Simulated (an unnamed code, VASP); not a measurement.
## GaN in VASP and in the unnamed code

Contents of POSCAR:

```
GaN
1.0
    0.8811465666      2.7693177807      2.7693177807
    2.7693177807      0.8811465666      2.7693177807
    2.7693177807      2.7693177807      0.8811465666
Ga N
1 1
Direct
    0.0000000000      0.0000000000      0.0000000000
    0.7500000000      0.7500000000      0.7500000000
```

Contents of INCAR.step1:

```
SYSTEM = GaN
PREC     = Accurate       ! precision mode
ENCUT    = 520            ! plane-wave cutoff, eV
ISMEAR   = 0              ! smearing method
SIGMA    = 0.05           ! smearing width, eV
LREAL    = .False.        ! projectors in reciprocal space
LASPH    = .True.         ! aspherical terms in the spheres
NELM     = 100            ! most SCF steps
NBANDS   = 16             ! bands
GGA      = PE             ! functional
ALGO     = Normal         ! electronic algorithm
EDIFF    = 1E-4           ! SCF threshold, eV
LWAVE    = .True.         ! write WAVECAR
LCHARG   = .False.        ! write CHGCAR
```

The input INCAR.step2:

```
SYSTEM = GaN
PREC     = Accurate       ! precision mode
ENCUT    = 520            ! plane-wave cutoff, eV
EDIFF    = 1E-7           ! SCF threshold, eV
ISMEAR   = 0              ! smearing method
SIGMA    = 0.05           ! smearing width, eV
LREAL    = .False.        ! projectors in reciprocal space
LASPH    = .True.         ! aspherical terms in the spheres
NELM     = 100            ! most SCF steps
ALGO     = Normal         ! electronic algorithm
ISIF     = 2              ! what is computed and relaxed
LWAVE    = .False.        ! write WAVECAR
LCHARG   = .False.        ! write CHGCAR
METAGGA  = R2SCAN         ! meta-GGA
LMIXTAU  = .True.       
NBANDS   = 16             ! bands
ISTART   = 1
```

File KPOINTS:

```
Automatic mesh
0
Gamma
  12 12 12
  0 0 0
```

Input for the unnamed code:

```yaml
crystal:
  lattice:
    - [0.8811465666, 2.7693177807, 2.7693177807]
    - [2.7693177807, 0.8811465666, 2.7693177807]
    - [2.7693177807, 2.7693177807, 0.8811465666]
  atoms:
    - { symbol: Ga, position: [0.0, 0.0, 0.0] }
    - { symbol: "N", position: [0.75, 0.75, 0.75] }
basis:
  ecutwfc: 500
kpoints:
  mp_grid: { grid: [12, 12, 12] }
hamiltonian:
  xc: r2scan
scf:
  occupations: { method: gaussian, width: 0.05 }
output:
  forces: true
  stress: true
  eigenvalues: true
```

Alike in both runs: task single point; functional r2SCAN; k mesh 12 × 12 × 12; occupations gaussian, width 0.05 eV; no spin polarisation.

|  | VASP | unnamed code |
| --- | --- | --- |
| version | VASP 6.6.1 | unnamed code |
| potentials or method | VASP PAW PBE potentials, release 64 (Ga_d, N), cutoff 520 eV | scalar-relativistic, plane waves, PAW |
| valence electrons in the cell | 18 | 18 |

|  | VASP | unnamed code | unnamed code less VASP |
| --- | --- | --- | --- |
| gap on the k mesh at the Fermi level (eV) | none | none | - |
| rms of the force components (eV/Å) | 0.546 | 0.444 | -0.1022 |

VASP's potentials were made for PBE, not for r2SCAN. Atom by atom the forces differ by 0.102 eV/Å (rms over components). A gap of «none» marks a metal or a gap that the smearing closes.

Cost of the runs:

|  | VASP | unnamed code |
| --- | --- | --- |
| wall time | not given | 23 s |
| run on | 1 core | 1 thread |
| processor | Intel Xeon Platinum 8559C (Emerald Rapids) | Intel Xeon at 2.5 GHz (Skylake/Cascade Lake) |
| launch command | `mpirun -np 1 vasp_std > vasp.out` | `dft run input.yaml --threads 1 --pin off --max-ram 2560MiB --backend cpu --events-out ev --progress --plain --runs-dir out` |

Each time is that of a single run on a shared host, so it is rough. A time includes anything else that the run computed. The unnamed code was a development build. These times show the scale of the cost.
